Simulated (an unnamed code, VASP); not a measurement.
## SnSe2 in VASP and in the unnamed code

File POSCAR:

```
SnSe2
1.0
    3.8110000000      0.0000000000      0.0000000000
   -1.9055000000      3.3004228138      0.0000000000
    0.0000000000      0.0000000000      6.1360000000
Sn Se
1 2
Direct
    0.0000000000      0.0000000000      0.0000000000
    0.3333333333      0.6666666667      0.2490000000
    0.6666666667      0.3333333333      0.7510000000
```

Contents of INCAR.step1:

```
SYSTEM = SnSe2
ALGO = Normal
EDIFF = 1E-5
EDIFFG = -0.005
ENCUT = 550
GGA = PE
GGA_COMPAT = .FALSE.
IBRION = 2
ISIF = 3
ISMEAR = 0
KPAR = 4
LASPH = .TRUE.
LCHARG = .FALSE.
LREAL = .FALSE.
LWAVE = .TRUE.
NELM = 120
NELMIN = 4
NSW = 100
PREC = Accurate
SIGMA = 0.02
```

The input INCAR.step2:

```
SYSTEM = SnSe2
ALGO = Normal
EDIFF = 1E-7
EDIFFG = -0.001
ENCUT = 550
GGA_COMPAT = .FALSE.
IBRION = 2
ISIF = 3
ISMEAR = 0
ISTART = 1
KPAR = 4
LASPH = .TRUE.
LCHARG = .FALSE.
LMIXTAU = .TRUE.
LREAL = .FALSE.
LWAVE = .FALSE.
METAGGA = R2SCAN
NELM = 120
NELMIN = 4
NSW = 80
PREC = Accurate
SIGMA = 0.02
```

File KPOINTS:

```
k-points
0
G
  14 14 10
  0 0 0
```

Input for the unnamed code:

```yaml
crystal:
  lattice:
    - [3.811, 0.0, 0.0]
    - [-1.9055, 3.3004228138, 0.0]
    - [0.0, 0.0, 6.136]
  atoms:
    - { symbol: Sn, position: [0.0, 0.0, 0.0] }
    - { symbol: Se, position: [0.3333333333, 0.6666666667, 0.249] }
    - { symbol: Se, position: [0.6666666667, 0.3333333333, 0.751] }
scf:
  occupations: { method: gaussian, width: 0.02 }
output:
  forces: true
  stress: true
  eigenvalues: true
hamiltonian:
  xc: r2scan
kpoints:
  mp_grid: { grid: [14, 14, 10] }
relax:
  f_tol: 0.001
  max_steps: 60
  cell: { stress_tol: 0.02 }
```

Alike in both runs: task relaxation of cell and atoms; functional r2SCAN; k mesh 14 × 14 × 10; occupations gaussian, width 0.02 eV; no spin polarisation.

```csv
,VASP,unnamed code
version,VASP 6.6.1,unnamed code
potentials or method,"VASP PAW PBE potentials, release 64 (Sn_d, Se)","scalar-relativistic, plane waves, PAW"
plane-wave cutoff (eV),550,500
valence electrons in the cell,26,46
```

The unnamed code gave:

| Property | Result |
| --- | --- |
| gap on the k mesh at the Fermi level, each at its own relaxed structure (eV) | 1.01 |
| relaxed volume (Å³/atom) | 27.77 |
| relaxed length of the cell vector where the two differ most in proportion (Å) | 6.522 |

Problem. Which values does VASP return?

Solution. gap on the k mesh at the Fermi level, each at its own relaxed structure (eV): 1.01; relaxed volume (Å³/atom): 27.74; relaxed length of the cell vector where the two differ most in proportion (Å): 6.510.

VASP's potentials were made for PBE, not for r2SCAN. VASP's potentials hold 26 valence electrons a cell and the unnamed code's 46, so a difference there can come from the potentials and not from the codes.

Cost of the runs:

- unnamed code: 62 s of wall time on 8 threads of an Arm Neoverse V1, started by `dft run input.yaml --threads 8 --pin off --max-ram 20480MiB --backend cpu --events-out ev --progress --plain --runs-dir out`.

Each run was timed once on a shared host, so it is rough. The unnamed code's time covers its whole relaxation, of 8 steps. The unnamed code was a development build.
